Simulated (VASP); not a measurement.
# BN (F-43m) in VASP: a series of runs, part 2 of 2

VASP 6.6.1. Earlier steps stand in the parts before.

## (4) Vibrations by perturbation theory, LDA

This run uses another cell than the first one, of 5.88 Å³/atom, 0.943 times its volume.

INCAR reads:

```
PREC = Accurate
ENCUT = 520
EDIFF = 1E-8
ISMEAR = 0
SIGMA = 0.01
LREAL = F
LASPH = T
NELM = 60
ALGO = Normal
ISIF = 2
LWAVE = F
LCHARG = F
GGA = CA
IBRION = 8
NSW = 1
LEPSILON = T
```

KPOINTS reads:

```
regular mesh
0
Gamma
  12 12 12
```

POSCAR reads:

```
BN
1.0
    0.0000000000      1.8053000000      1.8053000000
    1.8053000000      0.0000000000      1.8053000000
    1.8053000000      1.8053000000      0.0000000000
B N
1 1
Direct
    0.0000000000      0.0000000000      0.0000000000
    0.2500000000      0.2500000000      0.2500000000
```

Potentials or basis: VASP PAW LDA potentials, release 64 (B, N).

Launch:

```
> cat potpaw_LDA.64/B/POTCAR potpaw_LDA.64/N/POTCAR > POTCAR
> mpirun -np 1 vasp_std > vasp.out
```

OUTCAR:

```text
PREC = Accurate
   ENCUT = 520
   EDIFF = 1E-8
   ISMEAR = 0
   LREAL = F
   LASPH = T
   NELM = 60
   ISIF = 2
   GGA = CA
   IBRION = 8
   NSW = 1
   LEPSILON = T

 ion  position               nearest neighbor table
   1  0.000  0.000  0.000-   2 1.56   2 1.56   2 1.56   2 1.56
   2  0.250  0.250  0.250-   1 1.56   1 1.56   1 1.56   1 1.56

  LATTYP: Found a face centered cubic cell.
 ALAT       =     3.6106000000

  Lattice vectors:

 A1 = (   0.0000000000,   1.8053000000,   1.8053000000)
 A2 = (   1.8053000000,   0.0000000000,   1.8053000000)
 A3 = (   1.8053000000,   1.8053000000,   0.0000000000)

Analysis of symmetry for initial positions (statically):
=====================================================================
 Subroutine PRICEL returns:
 Original cell was already a primitive cell.

[... 562 lines left out ...]
  z    -0.00000    -0.00000     0.00000    -1.64962     0.00000     0.00000

 SECOND DERIVATIVES (NOT SYMMETRIZED)
 ------------------------------------
               1X          1Y          1Z          2X          2Y          2Z
  1X   -24.165867    0.000000    0.000000   24.165867    0.000000    0.000000
  1Y     0.000000  -24.165867    0.000000    0.000000   24.165867    0.000000
  1Z     0.000000    0.000000  -24.165867    0.000000    0.000000   24.165867
  2X    24.167457    0.000000    0.000000  -24.167457    0.000000    0.000000
  2Y     0.000000   24.167457    0.000000    0.000000  -24.167457    0.000000
  2Z     0.000000    0.000000   24.167457    0.000000    0.000000  -24.167457

 Eigenvectors and eigenvalues of the dynamical matrix
 ----------------------------------------------------

   1 f  =   31.115484 THz   195.504355 2PiTHz 1037.900843 cm-1   128.683246 meV
             X         Y         Z           dx          dy          dz
      0.000000  0.000000  0.000000     0.751177   -0.000000   -0.000000
      0.902650  0.902650  0.902650    -0.660101    0.000000   -0.000000
[... 21 lines left out ...]
   6 f/i=    0.000507 THz     0.003188 2PiTHz    0.016925 cm-1     0.002098 meV
             X         Y         Z           dx          dy          dz
      0.000000  0.000000  0.000000     0.056531   -0.338363   -0.563957
      0.902650  0.902650  0.902650     0.064331   -0.385048   -0.641769

--------------------------------------------------------------------------------------------------------

 MACROSCOPIC STATIC DIELECTRIC TENSOR IONIC CONTRIBUTION
 ------------------------------------------------------
           2.260070    -0.000000     0.000000
          -0.000000     2.260070    -0.000000
           0.000000    -0.000000     2.260070
 ------------------------------------------------------

 ELASTIC MODULI CONTR FROM IONIC RELAXATION (kBar)
 Direction    XX          YY          ZZ          XY          YZ          ZX
 --------------------------------------------------------------------------------
 XX          -0.0000      0.0000     -0.0000     -0.0000      0.0000      0.0000
 YY           0.0000     -0.0000      0.0000     -0.0000      0.0000     -0.0000
 ZZ          -0.0000      0.0000     -0.0000      0.0000      0.0000      0.0000
 XY          -0.0000     -0.0000      0.0000    -13.7001     -0.0000      0.0000
 YZ           0.0000      0.0000      0.0000     -0.0000    -13.7001      0.0000
 ZX           0.0000     -0.0000      0.0000      0.0000      0.0000    -13.7001
 --------------------------------------------------------------------------------

 PIEZOELECTRIC TENSOR IONIC CONTR  for field in x, y, z        (C/m^2)
          XX          YY          ZZ          XY          YZ          ZX
  --------------------------------------------------------------------------------
  x    -0.00000    -0.00000    -0.00000     0.00000     0.16558    -0.00000
  y    -0.00000     0.00000    -0.00000    -0.00000    -0.00000     0.16558
  z     0.00000     0.00000    -0.00000     0.16558     0.00000    -0.00000
```

OSZICAR:

```text
N       E                     dE             d eps       ncg     rms          rms(c)
DAV:   1     0.731642980175E+01    0.73164E+01   -0.52877E+03  1232   0.985E+02
DAV:   2    -0.204147184366E+02   -0.27731E+02   -0.26105E+02  1568   0.153E+02
DAV:   3    -0.205439801216E+02   -0.12926E+00   -0.12926E+00  1408   0.136E+01
DAV:   4    -0.205440911109E+02   -0.11099E-03   -0.11099E-03  1480   0.378E-01
[... 133 lines left out ...]
RMM:   7    -0.226664506654E+00    0.25113E-05    0.20046E-08  7467   0.499E-04    0.549E-05
RMM:   8    -0.226664688476E+00   -0.18182E-06   -0.26422E-09  7137   0.487E-05    0.227E-05
RMM:   9    -0.226664609771E+00    0.78706E-07   -0.49725E-09  7759   0.217E-05    0.940E-07
RMM:  10    -0.226664600310E+00    0.94610E-08   -0.61678E-10  5799   0.153E-06    0.448E-07
 Linear response finished
```

stdout:

```text
POSCAR found type information on POSCAR B N
 POSCAR found :  2 types and       2 ions
 scaLAPACK will be used
 LDA part: xc-table for (Slater(with rela. corr.)+CA(PZ))
 , standard interpolation
 POSCAR, INCAR and KPOINTS ok, starting setup
 FFT: planning ... GRIDC
 FFT: planning ... GRID_SOFT
 FFT: planning ... GRID
[... 24 lines left out ...]
 Linear response to external field, progress :
  Direction:   3
 dielectric tensor                  component  3 :     0.397     0.663     4.587
 Linear response DOF=           2
 Linear response progress:
 first order change of Fermi-energy  -0.14277E-04
 force on displaced ion       1 direction 1 : -24.166   0.000   0.000
 Born effective charge ion    1 direction 1 :   1.885   0.000   0.000
 Linear response progress:
 first order change of Fermi-energy   0.26983E-03
 force on displaced ion       2 direction 1 : -24.167  -0.000  -0.000
 Born effective charge ion    2 direction 1 :  -1.885   0.000   0.000
 Born effective charges drift removed
 Linear response finished
```

Run time: 70 s. Hardware: 1 thread of Intel Xeon 6975P-C (Granite Rapids), shared host; peak memory 0.17 GiB.

Results:

| Item | Value |
| --- | --- |
| Electronic dielectric tensor (diagonal) | 4.59 |
| Born charges (mean of the diagonal) | B +1.88; N -1.88 e |
| Highest phonon frequency at Γ, LO-TO splitting left out | 1038 cm⁻¹ |

Phonon frequencies in cm⁻¹ (negative: imaginary):
```
              q point           frequencies
(0.000, 0.000, 0.000)  0 0 0 1038 1038 1038
```

Electronic dielectric tensor:
```
4.59 0.00 0.00
0.00 4.59 0.00
0.00 0.00 4.59
```

Born effective charge tensors (e):
atom 1, B
```
1.88 0.00 0.00
0.00 1.88 0.00
0.00 0.00 1.88
```
atom 2, N
```
-1.88  0.00  0.00
 0.00 -1.88  0.00
 0.00  0.00 -1.88
```

Caveat: the cell wasn't relaxed at this level first, which shifts response properties.

## (5) Elastic constants, LDA

INCAR reads:

```
PREC = Accurate ; ENCUT = 600
EDIFF = 1E-8 ; ISMEAR = 0
SIGMA = 0.01 ; LREAL = False
LASPH = True ; NELM = 100
ALGO = Normal ; ISIF = 3
LWAVE = False ; LCHARG = True
GGA = CA ; IBRION = 6
NFREE = 2 ; POTIM = 0.015
NSW = 1
```

KPOINTS reads:

```
Automatic mesh
0
Gamma
  10 10 10
```

POSCAR reads:

```
BN
1.0
    0.0000000000      1.8410000000      1.8410000000
    1.8410000000      0.0000000000      1.8410000000
    1.8410000000      1.8410000000      0.0000000000
B N
1 1
Direct
    0.0000000000      0.0000000000      0.0000000000
    0.2500000000      0.2500000000      0.2500000000
```

Launch:

```
> cat potpaw_LDA.64/B/POTCAR potpaw_LDA.64/N/POTCAR > POTCAR
> mpirun -np 1 vasp_std > vasp.out
```

Wall time 84 s (1 thread of Intel Xeon 6975P-C (Granite Rapids), shared host); peak memory 0.19 GiB.

The run converged. Its results:

```
Elastic constants C11, C12, C44                         : 682, 99, 385 GPa
Voigt bulk modulus                                      : 293 GPa
Highest phonon frequency at Γ, LO-TO splitting left out : 964 cm⁻¹
```

Phonon frequencies in cm⁻¹ (negative: imaginary):
| q point | frequencies |
| --- | --- |
| (0.000, 0.000, 0.000) | 0 0 0 964 964 964 |

Elastic tensor in Voigt notation (GPa, in the Cartesian axes of the cell as first typed):
```
682  99  99   0   0   0
 99 682  99   0   0   0
 99  99 682   0   0   0
  0   0   0 385   0   0
  0   0   0   0 385   0
  0   0   0   0   0 385
```

Clamped-ion elastic tensor (GPa):
```
682  99  99   0   0   0
 99 682  99   0   0   0
 99  99 682   0   0   0
  0   0   0 385   0   0
  0   0   0   0 385   0
  0   0   0   0   0 385
```

Note on the elastic constants: the cell is under a tension of 28.4 GPa (a pressure of −28.4 GPa), the mean of the first three numbers on OUTCAR's first "in kB" line. VASP's IBRION = 6 tables leave the pressure out of the nine constants of the upper-left block (C11, C12, …, C33). This is a convention, and it matters only for a stressed cell: the moduli and the test of stability need the slopes of stress against strain, which include it. So 28.4 GPa was taken from those nine, and the others, such as C44, are unchanged. That makes C11 682 GPa in place of 710, and the Voigt bulk modulus 293 GPa in place of 322.

Caveat: the cell is under stress, which shifts elastic constants.
